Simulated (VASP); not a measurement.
The system is ZrHCl4.

```
Zr H Cl
1.0
     0.00000    4.17155    4.17155
     4.17155    0.00000    4.17155
     4.17155    4.17155    0.00000
Zr H Cl
1 1 4
Direct
  0.50000 0.50000 0.50000
  0.25000 0.25000 0.25000
  0.37251 0.87583 0.87583
  0.87583 0.87583 0.37251
  0.87583 0.87583 0.87583
  0.87583 0.37251 0.87583
```

The cell was generated, and may not be a known phase.

```yaml
Program: VASP 6.6.1
Task: relaxation of cell and atoms
Functional: PBE
Potentials_or_basis: VASP PAW PBE potentials, release 64 (Zr_sv, H, Cl)
Cutoff: 500 eV
k_mesh: 4 × 4 × 4
Occupations: gaussian, width 0.1 eV
Spin: no spin polarisation
```

At the start: pressure -5.8 GPa; volume 24.20 Å³/atom.

**Question.** How do energy, volume and symmetry change on relaxing?

**Answer.** Over 3 steps the energy falls by 93.7 meV/atom and the volume is 20.08 Å³/atom (-17.0 %); space group F-43m (No. 216, to 0.1 Å) before and after.

The path:
```tsv
step	energy change (eV)	largest force (eV/Å)	pressure (GPa)	volume (Å³)
1	0.0000	0.1874	-5.84	145.19
2	-0.4968	0.0589	-2.57	127.44
3	-0.5625	0.0307	-0.30	120.46
```

Final structure:
```
CELL_PARAMETERS angstrom
0.00000 3.91982 3.91982
3.91982 0.00000 3.91982
3.91982 3.91982 0.00000
ATOMIC_POSITIONS crystal
Zr 0.50000 0.50000 0.50000
H 0.25000 0.25000 0.25000
Cl 0.37521 0.87493 0.87493
Cl 0.87493 0.87493 0.37521
Cl 0.87493 0.87493 0.87493
Cl 0.87493 0.37521 0.87493
```

Caveat: the volume moved by over 15 % at a fixed basis, so the end points are rough; an odd number of electrons without spin polarisation forces a metal; a magnetic or distorted state may lie lower.

The PBE cell relaxation behind this (6 atoms in its input) needed 2.8 min (wall time) on one MPI rank of Intel Xeon 8481C. Command: `mpirun -np 1 vasp_std > vasp.out`. The host was shared with other jobs, which can slow a run.
